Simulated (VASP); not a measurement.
# LiB16N16 (a cell with a defect) in VASP: notebook

LiB16N16 (a cell with a defect) is run at these levels: PBE, PBE0; tasks: single point.

All numbers are computed with VASP 6.6.1; they aren't measurements. Logs are shortened: lines on timing, memory, paths and dates and some standing lists are left out, and cuts for length are marked.

## Step 1: The cell of the first run

The cell holds a defect, 33 atoms: a = 6.277 Å, b = 6.277 Å, c = 6.277 Å, α = 109.47°, β = 109.47°, γ = 109.47°.

## Step 2: Single point, PBE

INCAR

```
SYSTEM = LiB16N16
PREC = Accurate
ENCUT = 650
EDIFF = 1E-6
ISMEAR = -1
SIGMA = 0.01
LREAL = Auto
LASPH = .TRUE.
NELM = 120
ALGO = Normal
ISIF = 2
LWAVE = .FALSE.
LCHARG = .FALSE.
GGA = PE
NELECT = 130.0
NBANDS = 88
GGA_COMPAT = .FALSE.
```

KPOINTS

```
Automatic mesh
0
G
  1 1 1
  0 0 0
```

POSCAR

```
LiB16N16
1.0
   -3.6241103800      3.6241103800     -3.6241103800
    3.6241103800      3.6241103800      3.6241103800
    3.6241103800     -3.6241103800     -3.6241103800
B N Li
16 16 1
Direct
   -0.0000864225     -0.0005561336      0.0002531760
    0.0047220752      0.2542529953      0.7550598424
   -0.0000850668      0.4994447969      0.5002535974
   -0.0048947121      0.7494444596      0.2502532059
    0.2499149480     -0.0005554740      0.7502536740
    0.2499141518      0.2494438583      0.5002534510
    0.2379587615      0.4874882195      0.2502520978
    0.2379610525      0.7494461131     -0.0117004037
    0.4999125577      0.0113977035      0.5122065282
    0.4999149640      0.2446355095      0.2502540035
    0.4999148231      0.4874870940     -0.0116989007
    0.4999133029      0.7494433899      0.7454445618
    0.7618641280      0.0113937428      0.2502458882
    0.7499140296      0.2494434342      0.0002532291
    0.7499146755      0.4994451272      0.7502537424
    0.7618731151      0.7494519193      0.5122110525
    0.0014063521      0.0010046492      0.2502529216
   -0.0015801656      0.2479505009      0.0003204004
   -0.0015755050      0.4995133917      0.7487618907
    0.0014078293      0.7494445067      0.5018144012
    0.2483531578     -0.0006244859     -0.0013083277
    0.2499827783      0.2479527239      0.7487602328
    0.2483552633      0.4978847328      0.5001865573
    0.2418287061      0.7494460865      0.2502538265
    0.4999135631      0.0010047221      0.7517470253
    0.4999155919      0.2509372573      0.5018145202
    0.4999119457      0.4913543572      0.2502482461
    0.4999183470      0.7494498923     -0.0078285613
    0.7580003928      0.0075273235      0.5083393469
    0.7514757039      0.2509365797      0.2502544434
    0.7498464217      0.4978838220     -0.0013071744
    0.7514738490      0.7494436798      0.7517458446
    0.4999100329     -0.2505627008      0.2502546307
```

Potentials or basis: VASP PAW PBE potentials, release 64 (B, N, Li_sv).

Started as:

```bash
$ cat potpaw_PBE.64/B/POTCAR potpaw_PBE.64/N/POTCAR potpaw_PBE.64/Li_sv/POTCAR > POTCAR
$ mpirun -np 1 vasp_gam > vasp.out
```

OUTCAR:

```text
SYSTEM = LiB16N16
   PREC = Accurate
   ENCUT = 650
   EDIFF = 1E-6
   ISMEAR = -1
   LREAL = Auto
   LASPH = .TRUE.
   NELM = 120
   ISIF = 2
   GGA = PE
   NELECT = 130.0

 ion  position               nearest neighbor table
   1  1.000  0.999  0.000-  17 1.56  18 1.56  32 1.56  21 1.56
   2  0.005  0.254  0.755-  29 1.55  19 1.57  22 1.57  18 1.57
   3  1.000  0.499  0.500-  20 1.56  30 1.56  19 1.56  23 1.56
   4  0.995  0.749  0.250-  24 1.55  17 1.57  31 1.57  20 1.57
   5  0.250  0.999  0.750-  25 1.56  21 1.56  20 1.56  22 1.56
   6  0.250  0.249  0.500-  22 1.56  17 1.56  23 1.56  26 1.56
   7  0.238  0.487  0.250-  18 1.53  23 1.53  27 1.64  24 1.64  33 1.90
   8  0.238  0.749  0.988-  21 1.53  19 1.53  24 1.64  28 1.64  33 1.90
   9  0.500  0.011  0.512-  26 1.53  25 1.53  24 1.64  29 1.64  33 1.90
  10  0.500  0.245  0.250-  27 1.55  26 1.57  30 1.57  21 1.57
  11  0.500  0.487  0.988-  31 1.53  22 1.53  27 1.64  28 1.64  33 1.90
  12  0.500  0.749  0.745-  28 1.55  23 1.57  32 1.57  25 1.57
  13  0.762  0.011  0.250-  30 1.53  17 1.53  28 1.64  29 1.64  33 1.90
  14  0.750  0.249  0.000-  18 1.56  25 1.56  30 1.56  31 1.56
  15  0.750  0.499  0.750-  32 1.56  26 1.56  31 1.56  19 1.56
  16  0.762  0.749  0.512-  20 1.53  32 1.53  29 1.64  27 1.64  33 1.90
  17  0.001  0.001  0.250-  13 1.53   1 1.56   6 1.56   4 1.57
  18  0.998  0.248  0.000-   7 1.53  14 1.56   1 1.56   2 1.57
  19  0.998  0.500  0.749-   8 1.53   3 1.56  15 1.56   2 1.57
  20  0.001  0.749  0.502-  16 1.53   3 1.56   5 1.56   4 1.57
  21  0.248  0.999  0.999-   8 1.53   5 1.56   1 1.56  10 1.57
  22  0.250  0.248  0.749-  11 1.53   6 1.56   5 1.56   2 1.57
  23  0.248  0.498  0.500-   7 1.53   3 1.56   6 1.56  12 1.57
  24  0.242  0.749  0.250-   4 1.55  33 1.62   9 1.64   8 1.64   7 1.64
  25  0.500  0.001  0.752-   9 1.53   5 1.56  14 1.56  12 1.57
  26  0.500  0.251  0.502-   9 1.53  15 1.56   6 1.56  10 1.57
  27  0.500  0.491  0.250-  10 1.55  33 1.62  11 1.64   7 1.64  16 1.64
  28  0.500  0.749  0.992-  12 1.55  33 1.62  13 1.64   8 1.64  11 1.64
  29  0.758  0.008  0.508-   2 1.55  33 1.62  16 1.64   9 1.64  13 1.64
  30  0.751  0.251  0.250-  13 1.53   3 1.56  14 1.56  10 1.57
  31  0.750  0.498  0.999-  11 1.53  15 1.56  14 1.56   4 1.57
  32  0.751  0.749  0.752-  16 1.53  15 1.56   1 1.56  12 1.57
  33  0.500  0.749  0.250-  27 1.62  24 1.62  29 1.62  28 1.62   7 1.90  16 1.90  11 1.90   9 1.90
                             8 1.90  13 1.90

  LATTYP: Found a body centered cubic cell.
 ALAT       =     7.2482207600

  Lattice vectors:

 A1 = (  -3.6241103800,   3.6241103800,  -3.6241103800)
 A2 = (   3.6241103800,   3.6241103800,   3.6241103800)
 A3 = (   3.6241103800,  -3.6241103800,  -3.6241103800)

Analysis of symmetry for initial positions (statically):
=====================================================================
 Subroutine PRICEL returns:
 Original cell was already a primitive cell.

 Routine SETGRP: Setting up the symmetry group for a
 body centered cubic supercell.

 Subroutine GETGRP returns: Found  1 space group operations
 (whereof  1 operations were pure point group operations)
 out of a pool of 48 trial point group operations.

The static configuration has the point symmetry C_1 .

Analysis of symmetry for dynamics (positions and initial velocities):
=====================================================================
 Subroutine PRICEL returns:
 Original cell was already a primitive cell.

 Routine SETGRP: Setting up the symmetry group for a
 body centered cubic supercell.

 Subroutine GETGRP returns: Found  1 space group operations
 (whereof  1 operations were pure point group operations)
 out of a pool of 48 trial point group operations.

The dynamic configuration has the point symmetry C_1 .

 Subroutine INISYM returns: Found  1 space group operations
 (whereof  1 operations are pure point group operations),
 and found     1 'primitive' translations

----------------------------------------------------------------------------------------

[... 42 lines left out ...]
   TEBEG  =    0.0;   TEEND  =   0.0 temperature during run
   PSTRESS=    0.0 pullay stress
   NELECT =     130.0000    total number of electrons
   NUPDOWN=      -1.0000    fix difference up-down
   EMIN   =  10.00;   EMAX   =-10.00  energy-range for DOS
   EFERMI =   0.00;   METHOD = LEGACY
   ISMEAR =    -1;   SIGMA  =   0.01  broadening in eV -4-tet -1-fermi 0-gaus
   EFERMI_NEDOS =   21; number of points for ismear=-14 and -15
   IALGO  =     38    algorithm
   IMIX   =      4    mixing-type and parameters
     AMIX     =   0.40;   BMIX     =  1.00
     AMIX_MAG =   1.60;   BMIX_MAG =  1.00
  volume/ion in A,a.u.               =       5.77        38.94
  Fermi-wavevector in a.u.,A,eV,Ry     =   1.441566  2.724165 28.274438  2.078113
  Thomas-Fermi vector in A             =   2.560184
   LORBIT       =      0    0 simple, 1 ext, 2 COOP (PROOUT), +10 PAW based schemes
   GGA     = PE    functional components
   LHFCALC =     F    Hartree Fock is set to
   AEXX    =    0.0000 exact exchange contribution
   IVDW    =     0    specifies the selected vdW correction
   LEPSILON=     F    determine dielectric tensor
   LRPA    =     F    only Hartree local field effects (RPA)
 non-spin polarized calculation
  energy-cutoff  :      650.00
  volume of cell :      190.40
 maximum number of plane-waves:      3554
 NGX is ok and might be reduce to    54

 number of electron     129.9999991 magnetization

 Free energy of the ion-electron system (eV)
  ---------------------------------------------------
  ext. energy  EPLUGINS =         0.00000000
  ---------------------------------------------------
  free energy    TOTEN  =      -283.39090797 eV

  energy without entropy =     -283.39090797  energy(sigma->0) =     -283.39090797

 E-fermi :   7.9811     XC(G=0): -12.8150

 val. band max:        7.5545409455   @ k =   0.0000   0.0000   0.0000
 cond. band min:      11.8440698593   @ k =   0.0000   0.0000   0.0000
 fundamental gap:      4.2895289138
 Fermi energy:         7.9810788855

 k-point     1 :       0.0000    0.0000    0.0000
  band No.  band energies     occupation
      1     -37.2156      2.00000
      2     -12.5145      2.00000
      3      -9.0897      2.00000
      4      -9.0897      2.00000
      5      -9.0897      2.00000
      6      -9.0691      2.00000
[... 69 lines left out ...]
     76      16.9667      0.00000
     77      16.9782      0.00000
 [bands above 77 left out]

------------------------ aborting loop because EDIFF is reached ----------------------------------------

  FORCE on cell =-STRESS in cart. coord.  units (eV):
  Direction    XX          YY          ZZ          XY          YZ          ZX
  --------------------------------------------------------------------------------------
  -------------------------------------------------------------------------------------
  Total        4.3263611      4.3279701      4.3281219     -0.0017475     -0.0034104     -0.0012456
  in kB       36.4056769     36.4192164     36.4204936     -0.0147049     -0.0286976     -0.0104813
  external PRESSURE =      36.4151289 kB  Pullay stress =       0.0000000 kB

 VOLUME and BASIS-vectors are now :
 -----------------------------------------------------------------------------
  energy-cutoff  :      650.00
  volume of cell :      190.40
      direct lattice vectors                 reciprocal lattice vectors
    -3.624110380  3.624110380 -3.624110380     0.000000000  0.137964893 -0.137964893
     3.624110380  3.624110380  3.624110380     0.137964893  0.137964893  0.000000000
     3.624110380 -3.624110380 -3.624110380     0.137964893  0.000000000 -0.137964893

 POSITION                                       TOTAL-FORCE (eV/Angst)
 -----------------------------------------------------------------------------------
     -0.00078      7.24497     -0.00262        -0.000188     -0.000348     -0.000338
      3.64075     -1.79787     -1.83209        -0.003596     -0.003134      0.003748
     -0.00078      3.62087     -3.62673        -0.000174     -0.000471     -0.000364
      0.01664      5.41550     -1.79725        -0.003472      0.004226     -0.003132
      5.43538      1.80881     -0.00262         0.000134     -0.000290     -0.000197
      1.81127     -0.00325     -1.81468         0.000167     -0.000202     -0.000020
[... 25 lines left out ...]
      2.71705      2.71508     -2.73177         0.002470     -0.001678     -0.004378
      1.81126      3.62082     -0.00264        -0.000295     -0.008907     -0.006080
 -----------------------------------------------------------------------------------
    total drift:                               -0.002046     -0.012838     -0.009800

  FREE ENERGIE OF THE ION-ELECTRON SYSTEM (eV)
  ---------------------------------------------------
  free  energy   TOTEN  =      -283.3909079657 eV

  energy  without entropy=     -283.3909079657  energy(sigma->0) =     -283.39090797
```

It took 64 s on 1 thread of Intel Xeon (Emerald Rapids), shared host; peak memory 0.38 GiB.

What came out:

```
Free energy   : -283.3909 eV
Largest force : 0.109 eV/Å
```

Forces on the atoms (eV/Å):
```
B    0.000  0.000  0.000
B   -0.004 -0.003  0.004
B    0.000  0.000  0.000
B   -0.003  0.004 -0.003
B    0.000  0.000  0.000
B    0.000  0.000  0.000
B    0.000  0.010  0.000
B    0.000  0.000 -0.010
B   -0.009  0.001  0.000
B    0.003  0.004  0.004
B    0.009  0.001  0.001
B    0.004 -0.003 -0.003
B    0.001 -0.009  0.000
B    0.000  0.000  0.000
B    0.000  0.000  0.000
B   -0.001  0.000  0.010
N   -0.003  0.005 -0.003
N   -0.002 -0.004  0.003
N   -0.002 -0.003  0.005
N   -0.002  0.003 -0.004
N    0.002  0.003  0.005
N   -0.005 -0.002  0.002
N    0.002 -0.004 -0.002
N    0.063 -0.063  0.063
N    0.004 -0.002 -0.002
N    0.005  0.003  0.003
N   -0.063 -0.062 -0.063
N   -0.063  0.063  0.063
N    0.063  0.063 -0.062
N    0.002  0.005  0.003
N   -0.005  0.003 -0.002
N    0.002 -0.002 -0.004
Li   0.000 -0.009 -0.006
```

Caveat: the k points lie up to 1.23 Å⁻¹ apart, too coarse for converged energies, forces and pressures; the cell carries a net charge on a neutralising background, which shifts energy and pressure; the cell is charged against a uniform background, so pressure and absolute levels hang on convention.

## Step 3: Single point, PBE

INCAR

```
SYSTEM = LiB16N16
ALGO = Normal
EDIFF = 1E-6
ENCUT = 650
GGA = PE
GGA_COMPAT = .FALSE.
ISIF = 2
ISMEAR = -1
LASPH = .TRUE.
LCHARG = .FALSE.
LREAL = Auto
LWAVE = .FALSE.
NBANDS = 88
NELECT = 130.0
NELM = 120
PREC = Accurate
SIGMA = 0.01
```

KPOINTS

```
k-points
0
G
  1 1 1
  0 0 0
```

POSCAR

```
LiB16N16
1.0
   -3.6241103800      3.6241103800     -3.6241103800
    3.6241103800      3.6241103800      3.6241103800
    3.6241103800     -3.6241103800     -3.6241103800
B N Li
16 16 1
Direct
   -0.0050660075     -0.0009550173     -0.0000252072
   -0.0002590323      0.2490366131      0.7499717185
    0.0045512535      0.5038509426      0.5047788476
   -0.0002592110      0.7490371937      0.2499703335
    0.2377762910     -0.0009555437      0.7380061011
    0.2497468015      0.2490397611      0.4999734735
    0.2497458659      0.4990373745      0.2499733540
    0.2377668837      0.7370756468     -0.0000335508
    0.4997439573     -0.0009568868      0.4951643203
    0.4997491821      0.2610081152      0.2619368044
    0.4997386760      0.4942267304     -0.0000287222
    0.4997434392      0.7370646830      0.7380005447
    0.7617011463     -0.0009695374      0.2619276554
    0.7616932941      0.2609953399     -0.0000467306
    0.7497418428      0.4990349075      0.7499694656
    0.7497487867      0.7490435183      0.4999722505
    0.0012392068     -0.0009553340      0.2515008724
    0.0012307604      0.2505627277     -0.0000215419
   -0.0017474309      0.4975486221      0.7500083161
   -0.0017437990      0.7490758082      0.4984850394
    0.2416748514     -0.0009694869     -0.0000417581
    0.2482262696      0.2490126874      0.7484500809
    0.2497760370      0.4975533791      0.4984862783
    0.2482260995      0.7475188828      0.2499383351
    0.4997538795     -0.0009406679      0.7419203183
    0.4997413443      0.2505657531      0.5014608451
    0.4997425289      0.5005297590      0.2514944261
    0.4997501144      0.7409731803     -0.0000225719
    0.7512673152     -0.0009648968      0.5014616981
    0.7577969122      0.2570941690      0.2580278802
    0.7512658917      0.5005303641     -0.0000270536
    0.7497120337      0.7475150482      0.7484425548
    0.4997367586     -0.0009903832     -0.0000404373
```

Potentials or basis: VASP PAW PBE potentials, release 64 (B, N, Li_sv).

Started as:

```bash
$ cat potpaw_PBE.64/B/POTCAR potpaw_PBE.64/N/POTCAR potpaw_PBE.64/Li_sv/POTCAR > POTCAR
$ mpirun -np 1 vasp_gam > vasp.out
```

Wall time 64 s (1 thread of Intel Xeon 8481C, shared host); peak memory 0.38 GiB.

Results (log left out):

```
Free energy   : -283.3906 eV
Largest force : 0.121 eV/Å
```

Forces in eV/Å, atoms in the order of the input:
```
B   -0.007  0.005 -0.006
B    0.000  0.000  0.000
B   -0.006 -0.007  0.005
B    0.000  0.000 -0.001
B   -0.001 -0.001 -0.014
B    0.000 -0.001  0.000
B    0.000 -0.001  0.000
B   -0.001  0.013 -0.002
B    0.004 -0.006 -0.006
B   -0.014 -0.002 -0.001
B    0.006  0.006  0.005
B    0.013  0.000 -0.001
B    0.000 -0.001  0.011
B    0.001 -0.014 -0.002
B    0.000  0.000  0.000
B   -0.001 -0.002  0.000
N    0.002 -0.005 -0.012
N    0.002  0.013  0.003
N    0.002 -0.013 -0.003
N    0.002  0.003  0.013
N    0.071 -0.069  0.069
N   -0.004 -0.005  0.012
N   -0.014  0.003 -0.003
N   -0.003 -0.014  0.003
N   -0.072  0.068  0.070
N    0.012  0.003  0.002
N    0.012 -0.004 -0.004
N   -0.070 -0.070 -0.068
N   -0.003  0.004 -0.012
N    0.069  0.070 -0.070
N   -0.004  0.012 -0.004
N   -0.012 -0.005  0.002
Li   0.017  0.023  0.014
```

Levels at points of the mesh, in eV from the Fermi level:
```
           k point  band 61  band 62  band 63  band 64  band 65  band 66  band 67  band 68  band 69  band 70
(0.00, 0.00, 0.00)    -2.13    -2.13    -0.25    -0.25    -0.25     4.04     4.04     4.04     8.22     8.22
```

Caveat: the k points lie up to 1.23 Å⁻¹ apart, too coarse for converged energies, forces and pressures; the cell carries a net charge on a neutralising background, which shifts energy and pressure; the cell is charged against a uniform background, so pressure and absolute levels hang on convention.

## Step 4: Single point, PBE0

POSCAR

```
LiB16N16
1.0
   -3.6241103800      3.6241103800     -3.6241103800
    3.6241103800      3.6241103800      3.6241103800
    3.6241103800     -3.6241103800     -3.6241103800
B N Li
16 16 1
Direct
   -0.0002579500      0.0009158600     -0.0019004700
    0.0045505500      0.2557249900      0.7529061900
   -0.0002566000      0.5009167900      0.4980999500
   -0.0050662400      0.7509164600      0.2480995600
    0.2497434200      0.0009165200      0.7481000300
    0.2497426200      0.2509158500      0.4980998000
    0.2377872300      0.4889602200      0.2480984500
    0.2377895200      0.7509181100     -0.0138540500
    0.4997410300      0.0128697000      0.5100528800
    0.4997434400      0.2461075100      0.2481003600
    0.4997432900      0.4889590900     -0.0138525500
    0.4997417700      0.7509153900      0.7432909100
    0.7616926000      0.0128657400      0.2480922400
    0.7497425000      0.2509154300     -0.0019004200
    0.7497431500      0.5009171200      0.7481000900
    0.7617015900      0.7509239200      0.5100574000
    0.0012348200      0.0024766500      0.2480992700
   -0.0017516900      0.2494225000     -0.0018332500
   -0.0017470300      0.5009853900      0.7466082400
    0.0012363000      0.7509165000      0.4996607500
    0.2481816300      0.0008475100     -0.0034619800
    0.2498112500      0.2494247200      0.7466065800
    0.2481837400      0.4993567300      0.4980329100
    0.2416571800      0.7509180800      0.2481001800
    0.4997420300      0.0024767200      0.7495933800
    0.4997440600      0.2524092500      0.4996608700
    0.4997404200      0.4928263500      0.2480946000
    0.4997468200      0.7509218900     -0.0099822100
    0.7578288600      0.0089993200      0.5061857000
    0.7513041800      0.2524085800      0.2481008000
    0.7496748900      0.4993558200     -0.0034608200
    0.7513023200      0.7509156800      0.7495922000
    0.4997385000     -0.2490907000      0.2481009800
```

INCAR.step1

```
PREC = Accurate
ENCUT = 650
EDIFF = 1E-5
ISMEAR = -1
SIGMA = 0.01
LREAL = Auto
LASPH = True
NELM = 120
ALGO = Normal
ISIF = 2
LWAVE = True
LCHARG = False
GGA = PE
NELECT = 130.0
NBANDS = 88
GGA_COMPAT = False
```

INCAR.step2

```
PREC = Accurate
ENCUT = 650
EDIFF = 1E-6
ISMEAR = -1
SIGMA = 0.01
LREAL = Auto
LASPH = True
NELM = 120
ALGO = Normal
ISIF = 2
LWAVE = False
LCHARG = False
GGA = PE
LHFCALC = True
AEXX = 0.25
PRECFOCK = Fast
ISTART = 1
NELECT = 130.0
NBANDS = 88
GGA_COMPAT = False
```

KPOINTS

```
regular mesh
0
Gamma
  1 1 1
```

Started as:

```bash
$ cat potpaw_PBE.64/B/POTCAR potpaw_PBE.64/N/POTCAR potpaw_PBE.64/Li_sv/POTCAR > POTCAR
$ cp INCAR.step1 INCAR
$ mpirun -np 1 vasp_gam > vasp.out
$ cp INCAR.step2 INCAR
$ mpirun -np 1 vasp_gam > vasp.out
```

Wall time 2.6 min (1 thread of Intel Xeon 8481C, shared host); peak memory 0.43 GiB.

It converged, with:

* Free energy: -347.9988 eV
* Largest force: 0.021 eV/Å

Forces in eV/Å, atoms in the order of the input:
```
B    0.000  0.001  0.001
B   -0.011 -0.012  0.012
B    0.000  0.001  0.001
B   -0.012  0.012 -0.012
B    0.000  0.000  0.000
B    0.000  0.000 -0.001
B    0.000  0.010  0.000
B    0.000  0.000 -0.010
B   -0.010 -0.001  0.000
B    0.012  0.011  0.012
B    0.010  0.000  0.000
B    0.012 -0.012 -0.012
B    0.000 -0.010  0.000
B    0.000  0.000 -0.001
B    0.000  0.000  0.000
B   -0.001 -0.001  0.010
N    0.008  0.003  0.008
N    0.008 -0.003 -0.008
N    0.008  0.008  0.003
N    0.008 -0.007 -0.003
N   -0.008 -0.008  0.003
N   -0.003  0.007 -0.008
N   -0.009 -0.003  0.008
N   -0.007  0.008 -0.007
N    0.002  0.008  0.008
N    0.003 -0.008 -0.008
N    0.008  0.008  0.008
N    0.007 -0.008 -0.007
N   -0.007 -0.008  0.009
N   -0.008  0.003 -0.007
N   -0.003 -0.008  0.008
N   -0.009  0.009 -0.003
Li   0.001  0.001 -0.002
```

Levels at points of the mesh, in eV from the Fermi level:
```csv
k point,band 62,band 63,band 64,band 65,band 66,band 67,band 68,band 69
"(0.00, 0.00, 0.00)",-2.42,-0.43,-0.43,-0.43,6.23,6.23,6.23,10.79
```

Caveat: the k points lie up to 1.23 Å⁻¹ apart, too coarse for converged energies, forces and pressures; the cell carries a net charge on a neutralising background, which shifts energy and pressure; the cell is charged against a uniform background, so pressure and absolute levels hang on convention; the PAW data sets were made with another functional, which shifts forces and pressure a little.
